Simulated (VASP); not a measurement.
Set up this calculation in VASP 6.6.1, as the native input.

```
Task                   : single point
Functional             : PBEsol
Potentials or basis    : VASP PAW PBE potentials, release 64 (Cu, O)
Cutoff                 : 520 eV
k mesh                 : 11 × 11 × 11
Occupations            : fermi-dirac, width 0.05 eV
Spin                   : no spin polarisation
Dipole correction      : no
Further INCAR settings : ALGO = Normal; EDIFF = 1e-07; NBANDS = 16
```

The structure of CuO lies in POSCAR:

```
CuO
1.0
    0.0000000000      2.1023544713      2.1023544713
    2.1023544713      0.0000000000      2.1023544713
    2.1023544713      2.1023544713      0.0000000000
Cu O
1 1
Direct
    0.0294977200      0.0281008700      0.9080259900
    0.4705022800      0.4718991300      0.5919740100
```

One way to write it, as run:

INCAR

```
SYSTEM = CuO
PREC = Accurate
ENCUT = 520
EDIFF = 1E-7
ISMEAR = -1
SIGMA = 0.05
LREAL = .FALSE.
LASPH = .TRUE.
NELM = 100
ALGO = Normal
ISIF = 2
LWAVE = .FALSE.
LCHARG = .TRUE.
GGA = PS
LELF = .TRUE.
LVHAR = .TRUE.
NBANDS = 16
```

KPOINTS

```
Automatic mesh
0
G
  11 11 11
  0 0 0
```

Potentials or basis: VASP PAW PBE potentials, release 64 (Cu, O).

The run is started by

```console
$ cat potpaw_PBE.64/Cu/POTCAR potpaw_PBE.64/O/POTCAR > POTCAR
$ mpirun -np 1 vasp_std > vasp.out
```

It gave:

```yaml
Pressure: 14.5 GPa
Largest_force: 1.014 eV/Å
Band_gap_on_the_k_mesh: zero (an odd number of electrons rules out a gap without spin polarisation)
```

Caveat: the cell stands under pressure; the PAW data sets were made with another functional, which shifts forces and pressure a little; an odd number of electrons without spin polarisation forces a metal; a magnetic or distorted state may lie lower; semilocal functionals often make such compounds metallic where correlation or magnetic order opens a gap, which also shifts bond lengths.

It took 2.2 min on 1 thread of Intel(R) Xeon(R) Platinum 8375C CPU @ 2.90GHz (Ice Lake), on a shared host, peak memory 0.31 GiB.
